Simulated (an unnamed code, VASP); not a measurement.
## BeSeO4: VASP beside the unnamed code

```xyz
12
Lattice="4.8514 0.0000 -0.0001 -2.3490 4.2470 -0.0009 -0.1939 -0.3715 8.1158" Properties=species:S:1:pos:R:3 pbc="T T T"
Be    2.3450    1.2229    0.6296
Be    0.0195    2.8075    4.6969
Se    2.4532    1.4144    3.6774
Se   -0.2352    2.2978    7.7124
O     2.9395    1.0057    2.1439
O    -0.7318    4.1256    0.0137
O     1.1924    2.3760    0.6723
O     3.4251    1.1430    7.7461
O    -1.5463    2.7289    4.2445
O     0.8484    1.8432    3.6500
O     2.7848    0.1472    4.6969
O     0.4190    2.2603    6.1897
```

Change from the starting cell: the structure that the rattled cell fell into.

Alike in both runs: functional PBE; k mesh 6 × 6 × 4; occupations gaussian, width 0.02 eV; no spin polarisation.

The unnamed code relaxed the structure, and its values are those at the end. VASP's run is a single point on that final structure, the one shown.

|  | VASP | unnamed code |
| --- | --- | --- |
| version | VASP 6.6.1 | unnamed code |
| potentials or method | VASP PAW PBE potentials, release 64 (Be, Se, O) | scalar-relativistic, plane waves, PAW |
| plane-wave cutoff (eV) | 520 | 420 |
| valence electrons in the cell | 64 | 84 |

The unnamed code gave:

- gap on the k mesh at the Fermi level (eV): 3.95
- least direct gap on the mesh (eV): 4.05
- pressure (GPa): 0.0
- rms of the force components (eV/Å): 0.003

Problem. Estimate VASP's values.

Solution. gap on the k mesh at the Fermi level (eV): 3.91; least direct gap on the mesh (eV): 4.01; pressure (GPa): 1.0; rms of the force components (eV/Å): 0.120.

The functional is the same, so the differences come from potentials, cutoffs and numerics. VASP's potentials hold 64 valence electrons a cell and the unnamed code's 84, so a difference there can come from the potentials and not from the codes.

How long it took:

- unnamed code: 57 s of wall time on 4 threads of an Arm Neoverse V2, started by `dft run input.yaml --threads 4 --pin off --max-ram 8192MiB --backend cpu --events-out ev --progress --plain --runs-dir out`.

Each run was timed once on a host shared with other jobs, which can slow it. The unnamed code's time covers its whole relaxation, of 3 steps. The unnamed code was a development build. These times show the scale of the cost.
